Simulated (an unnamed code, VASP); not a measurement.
# PbS: VASP beside the unnamed code

The input INCAR:

```
SYSTEM = PbS
AGGAC = 1.0
AGGAX = 1.0
ALDAC = 0.0
ALDAX = 1.0
ALGO = Normal
EDIFF = 1E-6
ENCUT = 500
GGA = B5
GGA_COMPAT = .FALSE.
ISIF = 2
ISMEAR = -1
LASPH = .TRUE.
LCHARG = .FALSE.
LREAL = .FALSE.
LWAVE = .FALSE.
NBANDS = 17
NELM = 120
PREC = Accurate
SIGMA = 0.008617333262145177
```

KPOINTS

```
k-points
0
G
  6 6 6
  0 0 0
```

POSCAR

```
PbS
1.0
    2.3464077409      1.3546991408      3.8338381350
   -2.3464077409      1.3546991408      3.8338381350
    0.0000000000     -2.7093982817      3.8338381350
Pb S
1 1
Direct
    0.9805657800      0.9805657800      0.9805657800
    0.4750355500      0.4750355500      0.4750355500
```

Input for the unnamed code:

```yaml
crystal:
  lattice:
    - [2.3464077409, 1.3546991408, 3.833838135]
    - [-2.3464077409, 1.3546991408, 3.833838135]
    - [0.0, -2.7093982817, 3.833838135]
  atoms:
    - { symbol: Pb, position: [0.98056578, 0.98056578, 0.98056578] }
    - { symbol: S, position: [0.47503555, 0.47503555, 0.47503555] }
basis:
  xc_grid: 1
kpoints:
  mp_grid: { grid: [6, 6, 6] }
hamiltonian:
  xc: blyp
scf:
  occupations: { method: fermi_dirac, width: "100 K" }
output:
  forces: true
  stress: true
  eigenvalues: true
```

Alike in both runs: task single point; functional BLYP; k mesh 6 × 6 × 6; no spin polarisation.

|  | VASP | unnamed code |
| --- | --- | --- |
| version | VASP 6.6.1 | unnamed code |
| potentials or method | VASP PAW PBE potentials, release 64 (Pb_d, S) | scalar-relativistic, plane waves, PAW |
| plane-wave cutoff (eV) | 500 | 420 |
| occupations | fermi-dirac, width 0.00861733 eV | fermi-dirac |
| valence electrons in the cell | 20 | 20 |

|  | VASP | unnamed code | unnamed code less VASP |
| --- | --- | --- | --- |
| gap on the k mesh at the Fermi level (eV) | 1.07 | 1.08 | +0.007 |
| least direct gap on the mesh (eV) | 1.07 | 1.08 | +0.007 |
| pressure (GPa) | -6.4 | -6.4 | +0.02 |
| rms of the force components (eV/Å) | 0.060 | 0.060 | +0.0003 |

VASP's potentials were made for PBE, not for BLYP. Atom by atom the forces differ by 0.000 eV/Å (rms over components).

Spin-orbit coupling is off throughout.

Time and hardware:

|  | VASP | unnamed code |
| --- | --- | --- |
| wall time | not given | 6 s |
| run on | 1 core | 1 thread |
| processor | Intel Xeon 8259CL | not recorded |
| launch command | `mpirun -np 1 vasp_std > vasp.out` | `dft run input.yaml --threads 1 --pin off --max-ram 1331MiB --backend cpu --events-out ev --progress --plain --runs-dir out` |

Each time is that of a single run on a host shared with other jobs, which can slow it. A run may also have computed things that aren't shown. The unnamed code was a development build. These times show the scale of the cost.
